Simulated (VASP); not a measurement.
Set up this calculation in VASP 6.6.1, as the native input.

```yaml
Task: single point
Functional: LDA
Potentials_or_basis: VASP PAW LDA potentials, release 64 (Li_sv, Nb_sv, O)
Cutoff: 750 eV
k_mesh: 6 × 6 × 6
Occupations: gaussian, width 0.05 eV
Spin: no spin polarisation
Dipole_correction: no
Further_INCAR_settings: ALGO = Normal; EDIFF = 1e-06; NBANDS = 45
```

The structure of LiNbO3 lies in POSCAR:

```
LiNbO3
1.0
    2.4516818973      1.4154792034      4.5596379926
   -2.4516818973      1.4154792034      4.5596379926
    0.0000000000     -2.8309584067      4.5596379926
Li Nb O
2 2 6
Direct
    0.2820532489      0.2820532489      0.2820532489
    0.7820532489      0.7820532489      0.7820532489
    0.9985425380      0.9985425380      0.9985425380
    0.4985425380      0.4985425380      0.4985425380
    0.1062571809      0.3667678423      0.7180491900
    0.7180491900      0.1062571809      0.3667678423
    0.3667678423      0.7180491900      0.1062571809
    0.2180491900      0.8667678423      0.6062571809
    0.8667678423      0.6062571809      0.2180491900
    0.6062571809      0.2180491900      0.8667678423
```

One way to write it, as run:

INCAR

```
SYSTEM = LiNbO3
PREC = Accurate
ENCUT = 750
EDIFF = 1E-6
ISMEAR = 0
SIGMA = 0.05
LREAL = .FALSE.
LASPH = .TRUE.
NELM = 120
ALGO = Normal
ISIF = 2
LWAVE = .FALSE.
LCHARG = .FALSE.
GGA = CA
NBANDS = 45
GGA_COMPAT = .FALSE.
```

KPOINTS

```
regular mesh
0
G
  6 6 6
  0 0 0
```

Potentials or basis: VASP PAW LDA potentials, release 64 (Li_sv, Nb_sv, O).

Launch:

```bash
$ cat potpaw_LDA.64/Li_sv/POTCAR potpaw_LDA.64/Nb_sv/POTCAR potpaw_LDA.64/O/POTCAR > POTCAR
$ mpirun -np 1 vasp_std > vasp.out
```

Results of the run:

```
Pressure               : 18.5 GPa
Largest force          : 1.077 eV/Å
Band gap on the k mesh : 3.76 eV (least direct gap 3.78 eV)
```

Caveat: the stress differs along the axes, from 13 to 21 GPa; forces of over 1 eV/Å act on the atoms, so gaps and moduli don't describe the material at rest.

Wall time 6.2 min on 1 thread of Oxide Virtual Turin-like Processor, on a shared host, peak memory 0.34 GiB.
